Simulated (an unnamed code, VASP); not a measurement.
# Two plane-wave programs on Os

```xyz
2
Lattice="2.7627 0.0000 0.0000 -1.3813 2.3926 0.0000 0.0000 0.0000 4.3528" Properties=species:S:1:pos:R:3 pbc="T T T"
Os    0.0000    1.5950    1.0882
Os    1.3813    0.7975    3.2646
```

Alike in both runs: functional revPBE; k mesh 13 × 13 × 7; occupations fermi-dirac, width 0.1 eV; no spin polarisation.

The unnamed code relaxed the structure, and its values are those at the end. VASP's run is a single point on that final structure, the one shown.

|  | VASP | unnamed code |
| --- | --- | --- |
| version | VASP 6.6.1 | unnamed code |
| potentials or method | VASP PAW PBE potentials, release 64 (Os) | plane waves (420 eV) with PAW, scalar-relativistic |
| plane-wave cutoff (eV) | 520 | 420 |
| valence electrons in the cell | 16 | 32 |

|  | VASP | unnamed code | unnamed code less VASP |
| --- | --- | --- | --- |
| pressure (GPa) | -0.4 | 0.0 | +0.35 |

VASP's potentials were made for PBE, not for revPBE. With one functional, cell and mesh, what is left measures potentials, basis and numerics. VASP's potentials hold 16 valence electrons a cell and the unnamed code's 32, so a difference there can come from the potentials and not from the codes.

Neither program's run includes spin-orbit coupling.
